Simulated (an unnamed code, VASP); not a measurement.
**One calculation of Ge, two programs**

```
Ge
1.0
     4.08500    0.00000    0.00000
    -2.04250    3.53771    0.00000
     0.00000    0.00000   28.00000
Ge
2
Direct
  0.33333 0.66667 0.50766
  0.66667 0.33333 0.49234
```

Alike in both runs: task single point; functional LDA; k mesh 12 × 12 × 1; occupations gaussian, width 0.1 eV; no spin polarisation.

|  | VASP | unnamed code |
| --- | --- | --- |
| version | VASP 6.6.1 | unnamed code |
| potentials or method | VASP PAW LDA potentials, release 64 (Ge_d), cutoff 520 eV | scalar-relativistic, plane waves, PAW |
| valence electrons in the cell | 28 | 28 |

The unnamed code gave:

```
gap on the k mesh at the Fermi level (eV) : none
rms of the force components (eV/Å)        : 0.218
```

Q: Estimate VASP's values.

A: gap on the k mesh at the Fermi level (eV): none; rms of the force components (eV/Å): 0.216.

LDA's correlation is that of Perdew and Zunger in VASP and of Perdew and Wang (1992) in the unnamed code. Atom by atom the forces differ by 0.001 eV/Å (rms over components). A gap of «none» marks a metal or a gap that the smearing closes.

How long it took:

- unnamed code: 6.7 s of wall time on 1 thread of an Arm Neoverse V2, started by `dft run input.yaml --threads 1 --pin off --max-ram 3072MiB --backend cpu --events-out ev --progress --plain --runs-dir out`.

Each run was timed once on a shared host, so it is rough. A time includes anything else that the run computed. The unnamed code was a development build. These times show the scale of the cost.
